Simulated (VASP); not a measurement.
# WS2 in VASP: single point with PBE

Aim: the single point of WS2 with PBE.

All numbers are computed with VASP 6.6.1; they aren't measurements. Logs are shortened: lines on timing, memory, paths and dates and some standing lists are left out, and cuts for length are marked.

## Step 1: The cell of the first run

The cell holds a slab with vacuum, 12 atoms: a = 6.360 Å, b = 6.360 Å, c = 14.150 Å, α = 90.00°, β = 90.00°, γ = 120.00°.

## Step 2: Single point, PBE

The input, INCAR:

```
SYSTEM = WS2
ALGO = Normal
EDIFF = 1E-6
ENCUT = 520
GGA = PE
ISIF = 2
ISMEAR = -1
LASPH = .True.
LCHARG = .False.
LREAL = .False.
LWAVE = .False.
NBANDS = 64
NELM = 100
PREC = Accurate
SIGMA = 0.05
```

The input, KPOINTS:

```
k-points
0
Gamma
  2 2 1
  0 0 0
```

The input, POSCAR:

```
WS2
1.0
    6.3600000000      0.0000000000      0.0000000000
   -3.1800000000      5.5079220000      0.0000000000
    0.0000000000      0.0000000000     14.1500000000
W S
4 8
Direct
   -0.0199657128      0.0093138574      0.1847561837
   -0.0255419216      0.4935073518      0.1815689046
    0.4623542652     -0.0065178846      0.1783462898
    0.4595001744      0.4977739336      0.1805936396
    0.3258553130      0.1869307517      0.2933286219
    0.3038407890      0.1685935276      0.0694840989
    0.3029986938      0.6631357525      0.2921484099
    0.3107326934      0.6728490345      0.0595053004
    0.7920872988      0.1464073021      0.2877102473
    0.8052070829      0.1560116501      0.0650954064
    0.7785732733      0.6551654145      0.2884664311
    0.7931734107      0.6989568843      0.0671166078
```

Potentials or basis: VASP PAW PBE potentials, release 64 (W_sv, S).

The run is started by

```
$ cat potpaw_PBE.64/W_sv/POTCAR potpaw_PBE.64/S/POTCAR > POTCAR
$ mpirun -np 1 vasp_std > vasp.out
```

OUTCAR:

```text
SYSTEM = WS2
   EDIFF = 1E-6
   ENCUT = 520
   GGA = PE
   ISIF = 2
   ISMEAR = -1
   LASPH = .True.
   LREAL = .False.
   NELM = 100
   PREC = Accurate

 ion  position               nearest neighbor table
   1  0.980  0.009  0.185-   9 2.31  12 2.39   6 2.42  11 2.45   5 2.45  10 2.45   4 3.08   2 3.10
                             3 3.12   3 3.24   2 3.26   4 3.28
   2  0.974  0.494  0.182-   7 2.39   9 2.43  10 2.48  11 2.49   8 2.53  12 2.68   4 3.07   1 3.10
                             3 3.14   3 3.22   1 3.26   4 3.29
   3  0.462  0.993  0.178-   9 2.39   6 2.40   7 2.43   8 2.44   5 2.45  10 2.48   1 3.12   2 3.14
                             4 3.14   4 3.22   2 3.22   1 3.24
   4  0.460  0.498  0.181-  11 2.33   5 2.34   7 2.37   6 2.40  12 2.45   8 2.47   2 3.07   1 3.08
                             3 3.14   3 3.22   1 3.28   2 3.29
   5  0.326  0.187  0.293-   4 2.34   3 2.45   1 2.45
   6  0.304  0.169  0.069-   3 2.40   4 2.40   1 2.42
   7  0.303  0.663  0.292-   4 2.37   2 2.39   3 2.43
   8  0.311  0.673  0.060-   3 2.44   4 2.47   2 2.53
   9  0.792  0.146  0.288-   1 2.31   3 2.39   2 2.43
  10  0.805  0.156  0.065-   1 2.45   3 2.48   2 2.48
  11  0.779  0.655  0.288-   4 2.33   1 2.45   2 2.49
  12  0.793  0.699  0.067-   1 2.39   4 2.45   2 2.68

  LATTYP: Found a hexagonal cell.
 ALAT       =     6.3600000000
 C/A-ratio  =     2.2248427673

  Lattice vectors:

 A1 = (   6.3600000000,   0.0000000000,   0.0000000000)
 A2 = (  -3.1800000000,   5.5079220000,   0.0000000000)
 A3 = (   0.0000000000,   0.0000000000,  14.1500000000)

Analysis of symmetry for initial positions (statically):
=====================================================================
 Subroutine PRICEL returns:
 Original cell was already a primitive cell.

 Routine SETGRP: Setting up the symmetry group for a
 hexagonal supercell.

 Subroutine GETGRP returns: Found  1 space group operations
 (whereof  1 operations were pure point group operations)
 out of a pool of 24 trial point group operations.

The static configuration has the point symmetry C_1 .

Analysis of symmetry for dynamics (positions and initial velocities):
=====================================================================
 Subroutine PRICEL returns:
 Original cell was already a primitive cell.

 Routine SETGRP: Setting up the symmetry group for a
 hexagonal supercell.

 Subroutine GETGRP returns: Found  1 space group operations
 (whereof  1 operations were pure point group operations)
 out of a pool of 24 trial point group operations.

The dynamic configuration has the point symmetry C_1 .

 Subroutine INISYM returns: Found  1 space group operations
 (whereof  1 operations are pure point group operations),
 and found     1 'primitive' translations

----------------------------------------------------------------------------------------

                                     Primitive cell

  volume of cell :     495.6799

  direct lattice vectors                    reciprocal lattice vectors
     6.360000000  0.000000000  0.000000000     0.157232704  0.090778337  0.000000000
    -3.180000000  5.507922000  0.000000000     0.000000000  0.181556674  0.000000000
     0.000000000  0.000000000 14.150000000     0.000000000  0.000000000  0.070671378

  length of vectors
     6.360000000  6.360000374 14.150000000     0.181556685  0.181556674  0.070671378

  position of ions in fractional coordinates (direct lattice)
     0.980034287  0.009313857  0.184756184
     0.974458078  0.493507352  0.181568905
     0.462354265  0.993482115  0.178346290
     0.459500174  0.497773934  0.180593640
     0.325855313  0.186930752  0.293328622
     0.303840789  0.168593528  0.069484099
     0.302998694  0.663135752  0.292148410
     0.310732693  0.672849034  0.059505300
     0.792087299  0.146407302  0.287710247
     0.805207083  0.156011650  0.065095406
     0.778573273  0.655165414  0.288466431
     0.793173411  0.698956884  0.067116608

  ion indices of the primitive-cell ions
   primitive index   ion index
                 1           1
                 2           2
                 3           3
                 4           4
                 5           5
                 6           6
                 7           7
                 8           8
                 9           9
                10          10
                11          11
                12          12

----------------------------------------------------------------------------------------

 KPOINTS: k-points

Automatic generation of k-mesh.
 Grid dimensions read from file:
 generate k-points for:    2    2    1

 Generating k-lattice:

  Cartesian coordinates                     Fractional coordinates (reciprocal lattice)
     0.078616352  0.045389169  0.000000000     0.500000000  0.000000000  0.000000000
     0.000000000  0.090778337  0.000000000     0.000000000  0.500000000  0.000000000
     0.000000000  0.000000000  0.070671378     0.000000000  0.000000000  1.000000000

  Length of vectors
     0.090778342  0.090778337  0.070671378

  Shift w.r.t. Gamma in fractional coordinates (k-lattice)
     0.000000000  0.000000000  0.000000000

 Subroutine IBZKPT returns following result:
 ===========================================

 Found      4 irreducible k-points:

 Following reciprocal coordinates:
            Coordinates               Weight
  0.000000  0.000000  0.000000      1.000000
  0.500000 -0.000000  0.000000      1.000000
  0.000000  0.500000  0.000000      1.000000
  0.500000  0.500000  0.000000      1.000000
   k-points           NKPTS =      4   k-points in BZ     NKDIM =      4   number of bands    NBANDS=     64
   number of dos      NEDOS =    301   number of ions     NIONS =     12
   total plane-waves  NPLWV = 248832
   dimension x,y,z NGX =    48 NGY =   48 NGZ =  108
   dimension x,y,z NGXF=    96 NGYF=   96 NGZF=  216
   ions per type =               4   8
   NGX,Y,Z   is equivalent  to a cutoff of  12.55, 12.55, 12.69 a.u.
   NGXF,Y,Z  is equivalent  to a cutoff of  25.09, 25.09, 25.38 a.u.
 SYSTEM =  WS2
   PREC   = accura    normal or accurate (medium, high low for compatibility)
   ISTART =      0    job   : 0-new  1-cont  2-samecut
   ICHARG =      2    charge: 1-file 2-atom 10-const
   ISPIN  =      1    spin polarized calculation?
   LNONCOLLINEAR =      F non collinear calculations
   LSORBIT =      F    spin-orbit coupling
   LASPH  =      T    aspherical Exc in radial PAW
   ENCUT  =  520.0 eV  38.22 Ry    6.18 a.u.  11.83 11.83 26.31*2*pi/ulx,y,z
   NELM   =    100;   NELMIN=  2; NELMDL= -5     # of ELM steps
   EDIFF  = 0.1E-05   stopping-criterion for ELM
   LREAL  =      F    real-space projection
   EDIFFG = 0.1E-04   stopping-criterion for IOM
   NSW    =      0    number of steps for IOM
   IBRION =     -1    ionic relax: 0-MD 1-quasi-New 2-CG
   NFREE  =      0    steps in history (QN), initial steepest desc. (CG)
   ISIF   =      2    stress and relaxation
   ISYM   =      2    0-nonsym 1-usesym 2-fastsym
   POTIM  = 0.5000    time-step for ionic-motion
   TEBEG  =    0.0;   TEEND  =   0.0 temperature during run
   PSTRESS=    0.0 pullay stress
   NELECT =     104.0000    total number of electrons
   NUPDOWN=      -1.0000    fix difference up-down
   EMIN   =  10.00;   EMAX   =-10.00  energy-range for DOS
   EFERMI =   0.00;   METHOD = LEGACY
   ISMEAR =    -1;   SIGMA  =   0.05  broadening in eV -4-tet -1-fermi 0-gaus
   EFERMI_NEDOS =   21; number of points for ismear=-14 and -15
   IALGO  =     38    algorithm
   IMIX   =      4    mixing-type and parameters
     AMIX     =   0.40;   BMIX     =  1.00
     AMIX_MAG =   1.60;   BMIX_MAG =  1.00
  volume/ion in A,a.u.               =      41.31       278.75
  Fermi-wavevector in a.u.,A,eV,Ry     =   0.972789  1.838305 12.875455  0.946319
  Thomas-Fermi vector in A             =   2.103116
   LORBIT       =      0    0 simple, 1 ext, 2 COOP (PROOUT), +10 PAW based schemes
   GGA     = PE    functional components
   LHFCALC =     F    Hartree Fock is set to
   AEXX    =    0.0000 exact exchange contribution
   IVDW    =     0    specifies the selected vdW correction
   LEPSILON=     F    determine dielectric tensor
   LRPA    =     F    only Hartree local field effects (RPA)
 non-spin polarized calculation
  energy-cutoff  :      520.00
  volume of cell :      495.68
 maximum number of plane-waves:     13368
 NGX is ok and might be reduce to    48
   NGX = 23   NGY = 23   NGZ = 53

 number of electron     104.0000005 magnetization

 Free energy of the ion-electron system (eV)
  ---------------------------------------------------
  ext. energy  EPLUGINS =         0.00000000
  ---------------------------------------------------
  free energy    TOTEN  =       -93.85714087 eV

  energy without entropy =      -93.85714086  energy(sigma->0) =      -93.85714086

 E-fermi :   0.5578     XC(G=0):  -5.4582

 val. band max:       -0.4056542770   @ k =   0.0000   0.0000   0.0000
 cond. band min:       1.5089384558   @ k =   0.5000  -0.0000   0.0000
 fundamental gap:      1.9145927327
 Fermi energy:         0.5577737092

 k-point     1 :       0.0000    0.0000    0.0000
  band No.  band energies     occupation
      1     -74.3600      2.00000
      2     -74.2800      2.00000
      3     -74.2611      2.00000
      4     -74.2405      2.00000
      5     -38.7232      2.00000
      6     -38.7122      2.00000
[... 56 lines left out ...]
     63       3.2098      0.00000
     64       3.7015      0.00000

 k-point     2 :       0.5000   -0.0000    0.0000
  band No.  band energies     occupation
      1     -74.3596      2.00000
      2     -74.2792      2.00000
      3     -74.2616      2.00000
      4     -74.2412      2.00000
      5     -38.6607      2.00000
      6     -38.6437      2.00000
[... 56 lines left out ...]
     63       3.1546      0.00000
     64       3.3589      0.00000

 k-point     3 :       0.0000    0.5000    0.0000
  band No.  band energies     occupation
      1     -74.3595      2.00000
      2     -74.2796      2.00000
      3     -74.2609      2.00000
      4     -74.2415      2.00000
      5     -38.6589      2.00000
      6     -38.6500      2.00000
[... 56 lines left out ...]
     63       3.1839      0.00000
     64       3.2165      0.00000

 k-point     4 :       0.5000    0.5000    0.0000
  band No.  band energies     occupation
      1     -74.3596      2.00000
      2     -74.2785      2.00000
      3     -74.2627      2.00000
      4     -74.2408      2.00000
      5     -38.6604      2.00000
      6     -38.6510      2.00000
[... 56 lines left out ...]
     63       3.1244      0.00000
     64       3.2912      0.00000

------------------------ aborting loop because EDIFF is reached ----------------------------------------

  FORCE on cell =-STRESS in cart. coord.  units (eV):
  Direction    XX          YY          ZZ          XY          YZ          ZX
  --------------------------------------------------------------------------------------
  -------------------------------------------------------------------------------------
  Total        0.9705570      0.7386950     -3.7193053     -0.0900033      3.1796046     -0.1720834
  in kB        3.1371139      2.3876706    -12.0218437     -0.2909161     10.2773789     -0.5562222
  external PRESSURE =      -2.1656864 kB  Pullay stress =       0.0000000 kB

 VOLUME and BASIS-vectors are now :
 -----------------------------------------------------------------------------
  energy-cutoff  :      520.00
  volume of cell :      495.68
      direct lattice vectors                 reciprocal lattice vectors
     6.360000000  0.000000000  0.000000000     0.157232704  0.090778337  0.000000000
    -3.180000000  5.507922000  0.000000000     0.000000000  0.181556674  0.000000000
     0.000000000  0.000000000 14.150000000     0.000000000  0.000000000  0.070671378

 POSITION                                       TOTAL-FORCE (eV/Angst)
 -----------------------------------------------------------------------------------
      6.20340      0.05130      2.61430        -0.136524     -1.046933     -1.341891
      4.62820      2.71820      2.56920        -1.804547      0.628629     -1.723240
     -0.21870      5.47202      2.52360         0.764180      0.317338     -0.551213
      1.33950      2.74170      2.55540         0.300869      0.956414     -1.999537
      1.47800      1.02960      4.15060        -0.497362     -1.441354      0.258744
      1.39630      0.92860      0.98320        -0.033137     -0.027298      0.027143
     -0.18170      3.65250      4.13390        -0.664010      0.142309     -0.011289
     -0.16340      3.70600      0.84200        -0.799802     -0.604072      1.603214
      4.57210      0.80640      4.07110        -0.329594      1.255895      1.048424
      4.62500      0.85930      0.92110        -0.368245      0.816746      1.233187
      2.86830      3.60860      4.08180         1.893833      0.660667      0.524841
      2.82190      3.84980      0.94970         1.674339     -1.658342      0.931616
 -----------------------------------------------------------------------------------
    total drift:                               -0.000025      0.000075     -0.000417

  FREE ENERGIE OF THE ION-ELECTRON SYSTEM (eV)
  ---------------------------------------------------
  free  energy   TOTEN  =       -93.8571408671 eV

  energy  without entropy=      -93.8571408610  energy(sigma->0) =      -93.85714086
```

Wall time 3.5 min (1 thread of Intel Xeon Platinum 8559C (Emerald Rapids), shared host); peak memory 0.54 GiB.

Results:

```
Free energy            : -93.8571 eV
Largest force          : 2.573 eV/Å
Band gap on the k mesh : 1.91 eV (least direct gap 1.97 eV)
```

Forces in eV/Å, atoms in the order of the input:
```
W   -0.137 -1.047 -1.342
W   -1.805  0.629 -1.723
W    0.764  0.317 -0.551
W    0.301  0.956 -2.000
S   -0.497 -1.441  0.259
S   -0.033 -0.027  0.027
S   -0.664  0.142 -0.011
S   -0.800 -0.604  1.603
S   -0.330  1.256  1.048
S   -0.368  0.817  1.233
S    1.894  0.661  0.525
S    1.674 -1.658  0.932
```

Levels at points of the mesh, in eV from the valence-band top:
```csv
k point,band 50,band 51,band 52,band 53,band 54,band 55
"(0.00, 0.00, 0.00)",-0.71,-0.56,0.00,2.69,2.89,2.94
"(0.50, 0.00, 0.00)",-0.78,-0.57,-0.05,1.91,2.11,2.26
"(0.00, 0.50, 0.00)",-0.69,-0.41,-0.29,2.18,2.19,2.23
"(0.50, 0.50, 0.00)",-0.64,-0.44,-0.20,2.09,2.14,2.34
```

Caveat: the k points lie up to 0.57 Å⁻¹ apart; there is no dipole correction, which matters where the two faces differ; spin-orbit coupling is left out, which moves the levels of the heavy elements.
